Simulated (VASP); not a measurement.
A run of VASP 6.6.1 is set up as follows.

Contents of INCAR:

```
SYSTEM = Si8NO16
PREC = Accurate
ENCUT = 520
EDIFF = 1E-6
ISMEAR = -1
SIGMA = 0.01
LREAL = .False.
LASPH = .True.
NELM = 200
ALGO = Normal
ISIF = 2
LWAVE = .False.
LCHARG = .False.
ISPIN = 2
MAGMOM = 0 0 0 0 0 0 0 0 0 0 0.01 0 0 0 0.01 0.04 0.01 0 0.03 0 0 -0.02 0 0 0.87
LORBIT = 11
NUPDOWN = 1.0
GGA = PE
NBANDS = 88
GGA_COMPAT = .False.
```

Contents of KPOINTS:

```
regular mesh
0
Gamma
  1 1 1
  0 0 0
```

The input POSCAR:

```
Si8NO16
1.0
    0.0000000000      5.0813926900      7.0944098900
    5.0813926900      0.0000000000      7.0944098900
    5.0813926900      5.0813926900      0.0000000000
Si O N
8 16 1
Direct
    0.2430096328      0.2567601937      0.4725886730
    0.7426299652      0.7559330111      0.9750928192
    0.0948701978      0.6519637295      0.1217741490
    0.5943604202      0.1509638678      0.6245251055
    0.3991852159      0.8501649256      0.3794708025
    0.9001797293      0.3512892636      0.8819283565
    0.0037635786     -0.0030564021      0.2727364059
    0.5014807082      0.4996583732      0.7773716452
    0.1167673729      0.2399212085      0.7127156561
    0.6165353322      0.7352319252      0.2128835411
    0.5010321065      0.3660395873      0.6749067285
    0.9939588384      0.8709604720      0.1698532030
    0.4532330511      0.2111988147      0.4802258034
    0.9576764167      0.7031857526      0.9788106057
    0.2336579670      0.8535484561      0.3238506085
    0.7254361335      0.3618289272      0.8381098242
   -0.0511120160      0.2168639274      0.1137540945
    0.4495555047      0.7151885865      0.6107118922
    0.3166943000      0.0858918268      0.3571138878
    0.8084770539      0.5891519460      0.8603302037
    0.3332487781      0.5498138159      0.9946464293
    0.8317928499      0.0406129028      0.4897023404
    0.0942676367      0.4884721633      0.3401209522
    0.5939617746      0.9885075462      0.8430889408
    0.0053287305      0.0531691582      0.6591412694
```

Potentials or basis: VASP PAW PBE potentials, release 64 (Si, O, N).

Launch:

```sh
$ cat potpaw_PBE.64/Si/POTCAR potpaw_PBE.64/O/POTCAR potpaw_PBE.64/N/POTCAR > POTCAR
$ mpirun -np 1 vasp_gam > vasp.out
```

(1) Predict the largest force.

(2) What does it give for the pressure?

Answers

(1) 0.269 eV/Å.

(2) 2.0 GPa.

Caveat: the k points lie up to 0.98 Å⁻¹ apart, too coarse for converged energies, forces and pressures; the total moment is fixed, so each spin has its own Fermi level and the state may be an excited one.

Run time: the PBE single point behind this (25 atoms in its input) took 3.3 min (wall time) on one MPI rank of Intel Xeon 8481C. The host was shared with other jobs.
